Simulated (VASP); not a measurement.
# InAs (Imm2) in VASP: notebook

The runs below take InAs through single point, with PBE.

Program: VASP 6.6.1. These are calculated values, not measurements. Logs are shortened: lines on timing, memory, paths and dates and some standing lists are left out, and cuts for length are marked.

## (1) The cell of the first run

The structure is orthorhombic, space group Imm2 (No. 44). Conventional cell: a = 4.331 Å, b = 4.401 Å, c = 6.125 Å, α = 90.00°, β = 90.00°, γ = 90.00°. Within 3.5 Å of In (site symmetry mm2) lie 4 As at 2.66 to 2.67 Å. As (site symmetry mm2) has 4 In at 2.66 to 2.67 Å within 3.5 Å.

## (2) Single point, PBE (strained cell)

INCAR

```
SYSTEM = InAs
ALGO = Normal
EDIFF = 1E-6
ENCUT = 500
GGA = PE
GGA_COMPAT = .False.
ISIF = 2
ISMEAR = 0
LASPH = .True.
LCHARG = .False.
LREAL = .False.
LWAVE = .False.
NBANDS = 16
NELM = 120
PREC = Accurate
SIGMA = 0.1
```

KPOINTS

```
k-points
0
Gamma
  10 10 10
  0 0 0
```

POSCAR

```
InAs
1.0
    0.0247460799      3.0870734616      3.0623273818
    3.0870734616      0.0247460799      3.0623273818
    3.1118195415      3.1118195415      0.0000000000
In As
1 1
Direct
    0.0013173541      0.0013173541     -0.0013173541
    0.2486826459      0.2486826459      0.2513173541
```

Potentials or basis: VASP PAW PBE potentials, release 64 (In_d, As).

Launch:

```bash
cat potpaw_PBE.64/In_d/POTCAR potpaw_PBE.64/As/POTCAR > POTCAR
mpirun -np 1 vasp_std > vasp.out
```

OUTCAR:

```text
SYSTEM = InAs
   EDIFF = 1E-6
   ENCUT = 500
   GGA = PE
   ISIF = 2
   ISMEAR = 0
   LASPH = .True.
   LREAL = .False.
   NELM = 120
   PREC = Accurate

 ion  position               nearest neighbor table
   1  0.001  0.001  0.999-   2 2.66   2 2.66   2 2.67   2 2.67
   2  0.249  0.249  0.251-   1 2.66   1 2.66   1 2.67   1 2.67

  LATTYP: Found a body centered orthorhombic cell.
 ALAT       =     4.3307849156
 B/A-ratio  =     1.0161616162
 C/A-ratio  =     1.4142135624

  Lattice vectors:

 A1 = (   3.0870734616,   0.0247460799,  -3.0623273818)
 A2 = (  -3.0870734616,  -0.0247460799,  -3.0623273818)
 A3 = (   0.0247460799,   3.0870734616,   3.0623273818)

Analysis of symmetry for initial positions (statically):
=====================================================================
 Subroutine PRICEL returns:
 Original cell was already a primitive cell.

 Routine SETGRP: Setting up the symmetry group for a
 body centered orthorhombic supercell.

 Subroutine GETGRP returns: Found  4 space group operations
 (whereof  4 operations were pure point group operations)
 out of a pool of  8 trial point group operations.

The static configuration has the point symmetry C_2v.

Analysis of symmetry for dynamics (positions and initial velocities):
=====================================================================
 Subroutine PRICEL returns:
 Original cell was already a primitive cell.

 Routine SETGRP: Setting up the symmetry group for a
 body centered orthorhombic supercell.

 Subroutine GETGRP returns: Found  4 space group operations
 (whereof  4 operations were pure point group operations)
 out of a pool of  8 trial point group operations.

The dynamic configuration has the point symmetry C_2v.

 Subroutine INISYM returns: Found  4 space group operations
 (whereof  4 operations are pure point group operations),
 and found     1 'primitive' translations

----------------------------------------------------------------------------------------

                                     Primitive cell

  volume of cell :      58.3643

  direct lattice vectors                    reciprocal lattice vectors
     0.024746080  3.087073462  3.062327382    -0.163274509  0.163274509  0.163274509
     3.087073462  0.024746080  3.062327382     0.163274509 -0.163274509  0.163274509
     3.111819542  3.111819542  0.000000000     0.160677698  0.160677698 -0.163274509

  length of vectors
     4.348388658  4.348388658  4.400777399     0.282799745  0.282799745  0.279809239

  position of ions in fractional coordinates (direct lattice)
     0.001317354  0.001317354  0.998682646
     0.248682646  0.248682646  0.251317354

  ion indices of the primitive-cell ions
   primitive index   ion index
                 1           1
                 2           2

----------------------------------------------------------------------------------------

 KPOINTS: k-points

Automatic generation of k-mesh.
 Grid dimensions read from file:
 generate k-points for:   10   10   10

 Generating k-lattice:

  Cartesian coordinates                     Fractional coordinates (reciprocal lattice)
    -0.016327451  0.016327451  0.016327451     0.100000000  0.000000000  0.000000000
     0.016327451 -0.016327451  0.016327451     0.000000000  0.100000000  0.000000000
     0.016067770  0.016067770 -0.016327451     0.000000000  0.000000000  0.100000000

  Length of vectors
     0.028279975  0.028279975  0.027980924

  Shift w.r.t. Gamma in fractional coordinates (k-lattice)
     0.000000000  0.000000000  0.000000000

 Subroutine IBZKPT returns following result:
 ===========================================

 Found    171 irreducible k-points:

 Following reciprocal coordinates:
            Coordinates               Weight
  0.000000  0.000000  0.000000      1.000000
  0.100000  0.000000  0.000000      4.000000
  0.200000  0.000000  0.000000      4.000000
  0.300000  0.000000  0.000000      4.000000
  0.400000  0.000000  0.000000      4.000000
  0.500000  0.000000  0.000000      2.000000
[... 16 lines left out ...]
  0.300000  0.300000  0.000000      2.000000
  0.400000  0.300000  0.000000      4.000000
 [... further k-points ...]
   k-points           NKPTS =    171   k-points in BZ     NKDIM =    171   number of bands    NBANDS=     16
   number of dos      NEDOS =    301   number of ions     NIONS =      2
   total plane-waves  NPLWV =  32768
   dimension x,y,z NGX =    32 NGY =   32 NGZ =   32
   dimension x,y,z NGXF=    64 NGYF=   64 NGZF=   64
   ions per type =               1   1
   NGX,Y,Z   is equivalent  to a cutoff of  12.23, 12.23, 12.09 a.u.
   NGXF,Y,Z  is equivalent  to a cutoff of  24.47, 24.47, 24.18 a.u.
 SYSTEM =  InAs
   PREC   = accura    normal or accurate (medium, high low for compatibility)
   ISTART =      0    job   : 0-new  1-cont  2-samecut
   ICHARG =      2    charge: 1-file 2-atom 10-const
   ISPIN  =      1    spin polarized calculation?
   LNONCOLLINEAR =      F non collinear calculations
   LSORBIT =      F    spin-orbit coupling
   LASPH  =      T    aspherical Exc in radial PAW
   ENCUT  =  500.0 eV  36.75 Ry    6.06 a.u.   7.93  7.93  8.02*2*pi/ulx,y,z
   NELM   =    120;   NELMIN=  2; NELMDL= -5     # of ELM steps
   EDIFF  = 0.1E-05   stopping-criterion for ELM
   LREAL  =      F    real-space projection
[... 7 lines left out ...]
   TEBEG  =    0.0;   TEEND  =   0.0 temperature during run
   PSTRESS=    0.0 pullay stress
   NELECT =      18.0000    total number of electrons
   NUPDOWN=      -1.0000    fix difference up-down
   EMIN   =  10.00;   EMAX   =-10.00  energy-range for DOS
   EFERMI =   0.00;   METHOD = LEGACY
   ISMEAR =     0;   SIGMA  =   0.10  broadening in eV -4-tet -1-fermi 0-gaus
   EFERMI_NEDOS =   21; number of points for ismear=-14 and -15
   IALGO  =     38    algorithm
   IMIX   =      4    mixing-type and parameters
     AMIX     =   0.40;   BMIX     =  1.00
     AMIX_MAG =   1.60;   BMIX_MAG =  1.00
  volume/ion in A,a.u.               =      29.18       196.93
  Fermi-wavevector in a.u.,A,eV,Ry     =   1.106071  2.090172 16.645282  1.223394
  Thomas-Fermi vector in A             =   2.242567
   LORBIT       =      0    0 simple, 1 ext, 2 COOP (PROOUT), +10 PAW based schemes
   GGA     = PE    functional components
   LHFCALC =     F    Hartree Fock is set to
   AEXX    =    0.0000 exact exchange contribution
   IVDW    =     0    specifies the selected vdW correction
   LEPSILON=     F    determine dielectric tensor
   LRPA    =     F    only Hartree local field effects (RPA)
 non-spin polarized calculation
 Gauss-broadening in eV      SIGMA  =   0.10
  energy-cutoff  :      500.00
  volume of cell :       58.36
 maximum number of plane-waves:      1494
   NGX = 15   NGY = 15   NGZ = 17

 number of electron      18.0000005 magnetization

 Free energy of the ion-electron system (eV)
  ---------------------------------------------------
  ext. energy  EPLUGINS =         0.00000000
  ---------------------------------------------------
  free energy    TOTEN  =        -7.71515155 eV

  energy without entropy =       -7.71494314  energy(sigma->0) =       -7.71504735

 E-fermi :   4.0319     XC(G=0):  -8.8575

 val. band max:        4.0108420129   @ k =   0.0000   0.0000   0.0000
 cond. band min:       4.7498200971   @ k =   0.5000   0.0000   0.0000
 fundamental gap:      0.7389780842
 Fermi energy:         4.0319094499

 k-point     1 :       0.0000    0.0000    0.0000
  band No.  band energies     occupation
      1     -10.3177      2.00000
      2     -10.3166      2.00000
      3     -10.3145      2.00000
      4     -10.2124      2.00000
      5     -10.2108      2.00000
      6      -7.5500      2.00000
[... 8 lines left out ...]
     15      13.4527      0.00000
     16      13.5775      0.00000

 k-point     2 :       0.1000    0.0000    0.0000
  band No.  band energies     occupation
      1     -10.3273      2.00000
      2     -10.3134      2.00000
      3     -10.3121      2.00000
      4     -10.2124      2.00000
      5     -10.2109      2.00000
      6      -7.4545      2.00000
[... 8 lines left out ...]
     15      12.7777      0.00000
     16      12.9126      0.00000

 k-point     3 :       0.2000    0.0000    0.0000
  band No.  band energies     occupation
      1     -10.3539      2.00000
      2     -10.3054      2.00000
      3     -10.3043      2.00000
      4     -10.2120      2.00000
      5     -10.2105      2.00000
      6      -7.1838      2.00000
[... 8 lines left out ...]
     15      12.3991      0.00000
     16      12.4787      0.00000

 k-point     4 :       0.3000    0.0000    0.0000
  band No.  band energies     occupation
      1     -10.3851      2.00000
      2     -10.2971      2.00000
      3     -10.2960      2.00000
      4     -10.2098      2.00000
      5     -10.2086      2.00000
      6      -6.7918      2.00000
[... 8 lines left out ...]
     15      12.5987      0.00000
     16      12.7514      0.00000
[... 324 lines left out ...]
 k-point    22 :      -0.2000    0.2000    0.0000
  band No.  band energies     occupation
      1     -10.3958      2.00000
      2     -10.2921      2.00000
      3     -10.2887      2.00000
      4     -10.2144      2.00000
      5     -10.2075      2.00000
      6      -6.6564      2.00000
[... 8 lines left out ...]
     15      13.6450      0.00000
     16      14.4161      0.00000

 k-point    23 :       0.3000    0.3000    0.0000
  band No.  band energies     occupation
      1     -10.4194      2.00000
      2     -10.2752      2.00000
      3     -10.2723      2.00000
      4     -10.2317      2.00000
      5     -10.1980      2.00000
      6      -6.5424      2.00000
[... 8 lines left out ...]
     15      14.3944      0.00000
     16      15.5475      0.00000

 k-point    24 :       0.4000    0.3000    0.0000
  band No.  band energies     occupation
      1     -10.4368      2.00000
      2     -10.2690      2.00000
      3     -10.2640      2.00000
      4     -10.2339      2.00000
      5     -10.1961      2.00000
      6      -6.2292      2.00000
[... 8 lines left out ...]
     15      14.8507      0.00000
     16      15.7263      0.00000

 [... further k-points ...]

------------------------ aborting loop because EDIFF is reached ----------------------------------------

  FORCE on cell =-STRESS in cart. coord.  units (eV):
  Direction    XX          YY          ZZ          XY          YZ          ZX
  --------------------------------------------------------------------------------------
  -------------------------------------------------------------------------------------
  Total        0.2446216      0.2446216      0.3378812     -0.1960847      0.0000000      0.0000000
  in kB        6.7151802      6.7151802      9.2752780     -5.3827813      0.0000000      0.0000000
  external PRESSURE =       7.5685462 kB  Pullay stress =       0.0000000 kB

 VOLUME and BASIS-vectors are now :
 -----------------------------------------------------------------------------
  energy-cutoff  :      500.00
  volume of cell :       58.36
      direct lattice vectors                 reciprocal lattice vectors
     0.024746080  3.087073462  3.062327382    -0.163274509  0.163274509  0.163274509
     3.087073462  0.024746080  3.062327382     0.163274509 -0.163274509  0.163274509
     3.111819542  3.111819542  0.000000000     0.160677698  0.160677698 -0.163274509

 POSITION                                       TOTAL-FORCE (eV/Angst)
 -----------------------------------------------------------------------------------
      3.11182      3.11182      0.00807         0.000000      0.000000      0.000450
      1.55591      1.55591      1.52310        -0.000000     -0.000000     -0.000450
 -----------------------------------------------------------------------------------
    total drift:                               -0.000000     -0.000000     -0.000031

  FREE ENERGIE OF THE ION-ELECTRON SYSTEM (eV)
  ---------------------------------------------------
  free  energy   TOTEN  =        -7.7151515493 eV

  energy  without entropy=       -7.7149431434  energy(sigma->0) =       -7.71504735
```

It took 2.8 min on 1 thread of Intel Xeon 8259CL, shared host; peak memory 0.29 GiB.

What came out:

```yaml
Free_energy: -7.7152 eV
Pressure: 0.8 GPa
Band_gap_on_the_k_mesh: 0.01 eV
```

Stress tensor (GPa, compression positive):
```
 0.67 -0.54  0.00
-0.54  0.67  0.00
 0.00  0.00  0.93
```

Caveat: the cell differs from its parent crystal (strained cell); the smearing spreads over this small gap; semilocal functionals underestimate gaps, and a narrow one can read as zero; spin-orbit coupling is left out, which moves the levels of the heavy elements.

## (3) Single point, PBE (strained cell)

Edit INCAR of step 2 so:

```diff
@@ -9,4 +9,6 @@
 LASPH = .True.
-LCHARG = .False.
+LCHARG = .True.
+LELF = .True.
 LREAL = .False.
+LVHAR = .True.
 LWAVE = .False.
```

KPOINTS is that of step 2.

POSCAR

```
InAs
1.0
    0.0256274230      3.0879548048      3.0623273818
    3.0879548048      0.0256274230      3.0623273818
    3.1135822278      3.1135822278      0.0000000000
In As
1 1
Direct
    0.0013659404      0.0013659404     -0.0013659404
    0.2486340596      0.2486340596      0.2513659404
```

Potentials or basis: VASP PAW PBE potentials, release 64 (In_d, As).

Launch:

```bash
cat potpaw_PBE.64/In_d/POTCAR potpaw_PBE.64/As/POTCAR > POTCAR
mpirun -np 1 vasp_std > vasp.out
```

Wall time 2.4 min (1 thread of Intel Xeon 8259CL, shared host); peak memory 0.29 GiB.

Results (log left out):

```
Free energy            : -7.7152 eV
Pressure               : 0.7 GPa
Band gap on the k mesh : 0.01 eV
```

Stress tensor (GPa, compression positive):
```
 0.64 -0.56  0.00
-0.56  0.64  0.00
 0.00  0.00  0.90
```

Levels at points of the mesh, in eV from the valence-band top:
```tsv
k point	band 7	band 8	band 9	band 10	band 11	band 12
(0.00, 0.00, 0.00)	-0.51	-0.09	0.00	0.01	3.79	3.85
(0.50, 0.00, 0.00)	-5.50	-1.02	-0.92	0.75	4.55	4.62
(0.50, 0.50, 0.00)	-5.60	-2.28	-2.12	1.55	2.01	8.84
(0.00, 0.00, 0.50)	-5.54	-0.90	-0.90	0.88	4.64	4.66
(0.50, 0.00, 0.50)	-5.65	-2.16	-2.15	1.62	2.04	8.65
```

Caveat: the cell differs from its parent crystal (strained cell); the smearing spreads over this small gap; semilocal functionals underestimate gaps, and a narrow one can read as zero; spin-orbit coupling is left out, which moves the levels of the heavy elements.

## (4) Single point, PBE (strained cell)

INCAR

```
  PREC = Accurate
  ENCUT = 500
  EDIFF = 1E-6
  ISMEAR = 0
  SIGMA = 0.1
  LREAL = F
  LASPH = T
  NELM = 120
  ALGO = Normal
  ISIF = 2
  LWAVE = F
  LCHARG = T
  GGA = PE
  LELF = T
  LVHAR = T
  NBANDS = 16
  GGA_COMPAT = F
```

KPOINTS

```
regular mesh
0
Gamma
  10 10 10
```

POSCAR

```
InAs
1.0
    0.0262505277      3.0885779095      3.0623273818
    3.0885779095      0.0262505277      3.0623273818
    3.1148284372      3.1148284372      0.0000000000
In As
1 1
Direct
    0.0014174965      0.0014174965     -0.0014174965
    0.2485825035      0.2485825035      0.2514174965
```

Launch:

```bash
cat potpaw_PBE.64/In_d/POTCAR potpaw_PBE.64/As/POTCAR > POTCAR
mpirun -np 1 vasp_std > vasp.out
```

Run time: 2.8 min. Hardware: 1 thread of Intel Xeon 8259CL, shared host; peak memory 0.3 GiB.

Results (log left out):

| Property | Result |
| --- | --- |
| Free energy | -7.7152 eV |
| Pressure | 0.7 GPa |
| Band gap on the k mesh | 0.01 eV |

Stress tensor (GPa, compression positive):
```
 0.62 -0.56  0.00
-0.56  0.62  0.00
 0.00  0.00  0.89
```

Levels at points of the mesh, in eV from the valence-band top:
| k point | band 7 | band 8 | band 9 | band 10 | band 11 | band 12 |
| --- | --- | --- | --- | --- | --- | --- |
| (0.00, 0.00, 0.00) | -0.51 | -0.09 | 0.00 | 0.01 | 3.79 | 3.85 |
| (0.50, 0.00, 0.00) | -5.50 | -1.02 | -0.92 | 0.74 | 4.55 | 4.62 |
| (0.50, 0.50, 0.00) | -5.60 | -2.28 | -2.12 | 1.55 | 2.01 | 8.84 |
| (0.00, 0.00, 0.50) | -5.54 | -0.90 | -0.90 | 0.88 | 4.64 | 4.67 |
| (0.50, 0.00, 0.50) | -5.65 | -2.15 | -2.15 | 1.62 | 2.04 | 8.65 |

Caveat: the cell differs from its parent crystal (strained cell); the smearing spreads over this small gap; semilocal functionals underestimate gaps, and a narrow one can read as zero; spin-orbit coupling is left out, which moves the levels of the heavy elements.

## (5) The runs side by side

| cell | gap on the mesh (eV) | pressure (GPa) |
| --- | --- | --- |
| a = 4.348, b = 4.348, c = 4.401 Å, angles 59.6, 59.6, 59.7°, 2 atoms, atomic positions A | 0.01 | 0.8 |
| a = 4.349, b = 4.349, c = 4.403 Å, angles 59.6, 59.6, 59.7°, 2 atoms, atomic positions A | 0.01 | 0.7 |
| a = 4.349, b = 4.349, c = 4.405 Å, angles 59.6, 59.6, 59.7°, 2 atoms, atomic positions B | 0.01 | 0.7 |

Alike in all rows: task single point; level PBE; potentials or basis VASP PAW PBE potentials, release 64 (In_d, As); no spin polarisation; k mesh 10 × 10 × 10; cutoff (eV) 500; smearing gaussian 0.1 eV.

Caveats: the smearing spreads over this small gap; semilocal functionals underestimate gaps, and a narrow one can read as zero; spin-orbit coupling is left out, which moves the levels of the heavy elements.

Absolute energies hang on the potentials; compare differences alone.

The gap in the log of VASP goes by the Fermi energy; the results here count the filled bands.